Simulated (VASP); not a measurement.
# BaTiO3 (Pm-3m) in VASP: single point with PBEsol

Aim: the single point of BaTiO3 with PBEsol.

Program: VASP 6.6.1. These are calculated values, not measurements. Logs are shortened: lines on timing, memory, paths and dates and some standing lists are left out, and cuts for length are marked.

**1. The cell of the first run**

The structure is cubic, space group Pm-3m (No. 221). Conventional cell: a = 3.972 Å, b = 3.972 Å, c = 3.972 Å, α = 90.00°, β = 90.00°, γ = 90.00°. Ba (site symmetry m-3m) has 12 O at 2.81 Å and 8 Ti at 3.44 Å within 3.7 Å. Ti (site symmetry m-3m) has 6 O at 1.99 Å within 2.6 Å. Within 2.6 Å of O (site symmetry 4/mmm) lie 2 Ti at 1.99 Å.

**2. Single point, PBEsol**

Input file INCAR:

```
SYSTEM = BaTiO3
  ALGO = Normal
  EDIFF = 1E-6
  ENCUT = 600
  GGA = PS
  GGA_COMPAT = .FALSE.
  ISIF = 2
  ISMEAR = 0
  LASPH = .TRUE.
  LCHARG = .TRUE.
  LELF = .TRUE.
  LREAL = .FALSE.
  LVHAR = .TRUE.
  LWAVE = .FALSE.
  NBANDS = 28
  NELM = 120
  PREC = Accurate
  SIGMA = 0.02
```

Input file KPOINTS:

```
k-points
0
G
  3 3 3
  0 0 0
```

Input file POSCAR:

```
BaTiO3
1.0
    2.8087195437      1.6216149847      2.2933203218
   -2.8087195437      1.6216149847      2.2933203218
    0.0000000000     -3.2432299693      2.2933203218
Ba Ti O
1 1 3
Direct
    0.0001460400      0.0001460400      0.0001460400
    0.5001460400      0.5001460400      0.5001460400
    0.5001460400      1.0001460400      0.5001460400
    0.5001460400      0.5001460400      1.0001460400
    1.0001460400      0.5001460400      0.5001460400
```

Potentials or basis: VASP PAW PBE potentials, release 64 (Ba_sv, Ti_sv, O).

The run is started by

```
$ cat potpaw_PBE.64/Ba_sv/POTCAR potpaw_PBE.64/Ti_sv/POTCAR potpaw_PBE.64/O/POTCAR > POTCAR
$ mpirun -np 1 vasp_std > vasp.out
```

OUTCAR:

```text
SYSTEM = BaTiO3
   EDIFF = 1E-6
   ENCUT = 600
   GGA = PS
   ISIF = 2
   ISMEAR = 0
   LASPH = .TRUE.
   LREAL = .FALSE.
   NELM = 120
   PREC = Accurate

 ion  position               nearest neighbor table
   1  0.000  0.000  0.000-   4 2.81   4 2.81   3 2.81   5 2.81   3 2.81   5 2.81   5 2.81   3 2.81
                             5 2.81   3 2.81   4 2.81   4 2.81   2 3.44   2 3.44   2 3.44   2 3.44
   2  0.500  0.500  0.500-   4 1.99   4 1.99   5 1.99   3 1.99   3 1.99   5 1.99   1 3.44   1 3.44
                             1 3.44   1 3.44   1 3.44   1 3.44   1 3.44   1 3.44
   3  0.500  0.000  0.500-   2 1.99   2 1.99   1 2.81   1 2.81   1 2.81   1 2.81
   4  0.500  0.500  0.000-   2 1.99   2 1.99   1 2.81   1 2.81   1 2.81   1 2.81
   5  0.000  0.500  0.500-   2 1.99   2 1.99   1 2.81   1 2.81   1 2.81   1 2.81

  LATTYP: Found a simple cubic cell.
 ALAT       =     3.9721352862

  Lattice vectors:

 A1 = (   2.8087195437,   1.6216149847,   2.2933203218)
 A2 = (  -2.8087195437,   1.6216149847,   2.2933203218)
 A3 = (   0.0000000000,  -3.2432299693,   2.2933203218)

Analysis of symmetry for initial positions (statically):
=====================================================================
 Subroutine PRICEL returns:
 Original cell was already a primitive cell.

 Routine SETGRP: Setting up the symmetry group for a
 simple cubic supercell.

 Subroutine GETGRP returns: Found 48 space group operations
 (whereof  6 operations were pure point group operations)
 out of a pool of 48 trial point group operations.

The static configuration has the point symmetry C_3v.
 The point group associated with its full space group is O_h .

Analysis of symmetry for dynamics (positions and initial velocities):
=====================================================================
 Subroutine PRICEL returns:
 Original cell was already a primitive cell.

 Routine SETGRP: Setting up the symmetry group for a
 simple cubic supercell.

 Subroutine GETGRP returns: Found 48 space group operations
 (whereof  6 operations were pure point group operations)
 out of a pool of 48 trial point group operations.

The dynamic configuration has the point symmetry C_3v.
 The point group associated with its full space group is O_h .

 Subroutine INISYM returns: Found 48 space group operations
 (whereof  6 operations are pure point group operations),
 and found     1 'primitive' translations

----------------------------------------------------------------------------------------

                                     Primitive cell

  volume of cell :      62.6718

  direct lattice vectors                    reciprocal lattice vectors
     2.808719544  1.621614985  2.293320322     0.178017062  0.102778198  0.145349662
    -2.808719544  1.621614985  2.293320322    -0.178017062  0.102778198  0.145349662
     0.000000000 -3.243229969  2.293320322     0.000000000 -0.205556397  0.145349662

  length of vectors
     3.972135286  3.972135286  3.972135286     0.251753762  0.251753762  0.251753762

  position of ions in fractional coordinates (direct lattice)
     0.000146040  0.000146040  0.000146040
     0.500146040  0.500146040  0.500146040
     0.500146040  0.000146040  0.500146040
     0.500146040  0.500146040  0.000146040
     0.000146040  0.500146040  0.500146040

  ion indices of the primitive-cell ions
   primitive index   ion index
                 1           1
                 2           2
                 3           3
                 4           4
                 5           5

----------------------------------------------------------------------------------------

 KPOINTS: k-points

Automatic generation of k-mesh.
 Grid dimensions read from file:
 generate k-points for:    3    3    3

 Generating k-lattice:

  Cartesian coordinates                     Fractional coordinates (reciprocal lattice)
     0.059339021  0.034259399  0.048449887     0.333333333  0.000000000 -0.000000000
    -0.059339021  0.034259399  0.048449887     0.000000000  0.333333333 -0.000000000
     0.000000000 -0.068518799  0.048449887    -0.000000000 -0.000000000  0.333333333

  Length of vectors
     0.083917921  0.083917921  0.083917921

  Shift w.r.t. Gamma in fractional coordinates (k-lattice)
     0.000000000  0.000000000  0.000000000

 Subroutine IBZKPT returns following result:
 ===========================================

 Found      4 irreducible k-points:

 Following reciprocal coordinates:
            Coordinates               Weight
  0.000000  0.000000  0.000000      1.000000
  0.333333 -0.000000 -0.000000      6.000000
  0.333333  0.333333 -0.000000     12.000000
  0.333333  0.333333  0.333333      8.000000
   k-points           NKPTS =      4   k-points in BZ     NKDIM =      4   number of bands    NBANDS=     28
   number of dos      NEDOS =    301   number of ions     NIONS =      5
   total plane-waves  NPLWV =  32768
   dimension x,y,z NGX =    32 NGY =   32 NGZ =   32
   dimension x,y,z NGXF=    64 NGYF=   64 NGZF=   64
   ions per type =               1   1   3
   NGX,Y,Z   is equivalent  to a cutoff of  13.39, 13.39, 13.39 a.u.
   NGXF,Y,Z  is equivalent  to a cutoff of  26.79, 26.79, 26.79 a.u.
 SYSTEM =  BaTiO3
   PREC   = accura    normal or accurate (medium, high low for compatibility)
   ISTART =      0    job   : 0-new  1-cont  2-samecut
   ICHARG =      2    charge: 1-file 2-atom 10-const
   ISPIN  =      1    spin polarized calculation?
   LNONCOLLINEAR =      F non collinear calculations
   LSORBIT =      F    spin-orbit coupling
   LASPH  =      T    aspherical Exc in radial PAW
   ENCUT  =  600.0 eV  44.10 Ry    6.64 a.u.   7.93  7.93  7.93*2*pi/ulx,y,z
   NELM   =    120;   NELMIN=  2; NELMDL= -5     # of ELM steps
   EDIFF  = 0.1E-05   stopping-criterion for ELM
   LREAL  =      F    real-space projection
   EDIFFG = 0.1E-04   stopping-criterion for IOM
   NSW    =      0    number of steps for IOM
   IBRION =     -1    ionic relax: 0-MD 1-quasi-New 2-CG
   NFREE  =      0    steps in history (QN), initial steepest desc. (CG)
   ISIF   =      2    stress and relaxation
   ISYM   =      2    0-nonsym 1-usesym 2-fastsym
   POTIM  = 0.5000    time-step for ionic-motion
   TEBEG  =    0.0;   TEEND  =   0.0 temperature during run
   PSTRESS=    0.0 pullay stress
   NELECT =      40.0000    total number of electrons
   NUPDOWN=      -1.0000    fix difference up-down
   EMIN   =  10.00;   EMAX   =-10.00  energy-range for DOS
   EFERMI =   0.00;   METHOD = LEGACY
   ISMEAR =     0;   SIGMA  =   0.02  broadening in eV -4-tet -1-fermi 0-gaus
   EFERMI_NEDOS =   21; number of points for ismear=-14 and -15
   IALGO  =     38    algorithm
   IMIX   =      4    mixing-type and parameters
     AMIX     =   0.40;   BMIX     =  1.00
     AMIX_MAG =   1.60;   BMIX_MAG =  1.00
  volume/ion in A,a.u.               =      12.53        84.59
  Fermi-wavevector in a.u.,A,eV,Ry     =   1.409519  2.663604 27.031273  1.986743
  Thomas-Fermi vector in A             =   2.531566
   LORBIT       =      0    0 simple, 1 ext, 2 COOP (PROOUT), +10 PAW based schemes
   GGA     = PS    functional components
   LHFCALC =     F    Hartree Fock is set to
   AEXX    =    0.0000 exact exchange contribution
   IVDW    =     0    specifies the selected vdW correction
   LEPSILON=     F    determine dielectric tensor
   LRPA    =     F    only Hartree local field effects (RPA)
 non-spin polarized calculation
 Gauss-broadening in eV      SIGMA  =   0.02
  energy-cutoff  :      600.00
  volume of cell :       62.67
 maximum number of plane-waves:      2103
 NGX is ok and might be reduce to    32

 number of electron      39.9999984 magnetization

 Free energy of the ion-electron system (eV)
  ---------------------------------------------------
  ext. energy  EPLUGINS =         0.00000000
  ---------------------------------------------------
  free energy    TOTEN  =       -41.87861982 eV

  energy without entropy =      -41.87861982  energy(sigma->0) =      -41.87861982

 E-fermi :   3.9640     XC(G=0): -11.6383

 val. band max:        3.7682875249   @ k =   0.0000   0.0000   0.0000
 cond. band min:       5.5517626778   @ k =   0.0000   0.0000   0.0000
 fundamental gap:      1.7834751529
 Fermi energy:         3.9640424319

 k-point     1 :       0.0000    0.0000    0.0000
  band No.  band energies     occupation
      1     -52.4946      2.00000
      2     -28.8271      2.00000
      3     -28.8271      2.00000
      4     -28.8270      2.00000
      5     -20.8343      2.00000
      6     -12.9799      2.00000
[... 20 lines left out ...]
     27       8.8154      0.00000
     28      11.3177      0.00000

 k-point     2 :       0.3333   -0.0000   -0.0000
  band No.  band energies     occupation
      1     -52.4937      2.00000
      2     -28.8717      2.00000
      3     -28.8253      2.00000
      4     -28.8253      2.00000
      5     -20.7305      2.00000
      6     -13.1648      2.00000
[... 20 lines left out ...]
     27      10.6862      0.00000
     28      12.2022      0.00000

 k-point     3 :       0.3333    0.3333   -0.0000
  band No.  band energies     occupation
      1     -52.4929      2.00000
      2     -28.8693      2.00000
      3     -28.8686      2.00000
      4     -28.8236      2.00000
      5     -20.6555      2.00000
      6     -12.8766      2.00000
[... 20 lines left out ...]
     27      12.4541      0.00000
     28      12.5812      0.00000

 k-point     4 :       0.3333    0.3333    0.3333
  band No.  band energies     occupation
      1     -52.4920      2.00000
      2     -28.8671      2.00000
      3     -28.8665      2.00000
      4     -28.8665      2.00000
      5     -20.5924      2.00000
      6     -12.4905      2.00000
[... 20 lines left out ...]
     27      11.7718      0.00000
     28      11.7718      0.00000

------------------------ aborting loop because EDIFF is reached ----------------------------------------

  FORCE on cell =-STRESS in cart. coord.  units (eV):
  Direction    XX          YY          ZZ          XY          YZ          ZX
  --------------------------------------------------------------------------------------
  -------------------------------------------------------------------------------------
  Total        0.7468631      0.7468631      0.7468699      0.0000000      0.0000000     -0.0000000
  in kB       19.0932351     19.0932351     19.0934085      0.0000000      0.0000000     -0.0000000
  external PRESSURE =      19.0932929 kB  Pullay stress =       0.0000000 kB

 VOLUME and BASIS-vectors are now :
 -----------------------------------------------------------------------------
  energy-cutoff  :      600.00
  volume of cell :       62.67
      direct lattice vectors                 reciprocal lattice vectors
     2.808719544  1.621614985  2.293320322     0.178017062  0.102778198  0.145349662
    -2.808719544  1.621614985  2.293320322    -0.178017062  0.102778198  0.145349662
     0.000000000 -3.243229969  2.293320322     0.000000000 -0.205556397  0.145349662

 POSITION                                       TOTAL-FORCE (eV/Angst)
 -----------------------------------------------------------------------------------
      0.00000      0.00000      0.00100        -0.000000      0.000000     -0.000000
      0.00000      0.00000      3.44099        -0.000000      0.000000      0.000000
      1.40436     -0.81081      2.29433         0.000000     -0.000000      0.000000
      0.00000      1.62161      2.29433        -0.000000     -0.000000      0.000000
     -1.40436     -0.81081      2.29433         0.000000     -0.000000     -0.000000
 -----------------------------------------------------------------------------------
    total drift:                               -0.000000     -0.000000     -0.000016

  FREE ENERGIE OF THE ION-ELECTRON SYSTEM (eV)
  ---------------------------------------------------
  free  energy   TOTEN  =       -41.8786198163 eV

  energy  without entropy=      -41.8786198163  energy(sigma->0) =      -41.87861982
```

Wall time 13 s (1 thread of Intel Xeon (Emerald Rapids), shared host); peak memory 0.18 GiB.

Results:

```
Free energy            : -41.8786 eV
Pressure               : 1.9 GPa
Band gap on the k mesh : 1.78 eV
```

Levels at points of the mesh, in eV from the valence-band top:
| k point | band 18 | band 19 | band 20 | band 21 | band 22 | band 23 |
| --- | --- | --- | --- | --- | --- | --- |
| (0.00, 0.00, 0.00) | 0.00 | 0.00 | 0.00 | 1.78 | 1.78 | 1.78 |

Caveat: the k points lie up to 0.53 Å⁻¹ apart; the PAW data sets were made with another functional, which shifts forces and pressure a little; spin-orbit coupling is left out, which moves the levels of the heavy elements; an odd mesh through Γ misses points on the zone boundary, where band edges can lie.
